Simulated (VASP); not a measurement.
TiSi:

```
Ti Si
1.0
     1.80959   -2.09513   -0.00546
     1.83089    2.11340   -0.00302
    -0.00888    0.00219    3.77883
Ti Si
1 1
Direct
  0.49143 0.50299 0.98474
  0.96670 0.99251 0.49979
```

This cell differs from its parent crystal: atoms moved at random and the cell strained at random.

Base run:

```yaml
Program: VASP 6.6.1
Functional: PBEsol
Potentials_or_basis: VASP PAW PBE potentials, release 64 (Ti_sv, Si)
Cutoff: 520 eV
k_mesh: 10 × 10 × 8
Occupations: gaussian, width 0.1 eV
Spin: no spin polarisation
```

Its results: band gap on the k mesh zero (bands 8 and 9 overlap by 1.46 eV); pressure -2.5 GPa; largest force 0.614 eV/Å.

**Question.** The run is repeated on the same cell with these changes: k mesh from 10 × 10 × 8 to 4 × 4 × 4. What comes out?

**Answer.** Band gap on the k mesh zero (bands 8 and 9 overlap by 1.61 eV); pressure -2.9 GPa; largest force 0.520 eV/Å.

Caveats: some runs use coarse meshes; the PAW data sets were made with another functional, which shifts forces and pressure a little.

Run times: of two timed runs behind this (PBEsol single point; inputs of 2 atoms), the shorter took 15 s of wall time and the longer 3.1 min, on one MPI rank of Intel Xeon 8259CL. Launch command: `mpirun -np 1 vasp_std > vasp.out`. The hosts were shared with other jobs, which can slow a run.
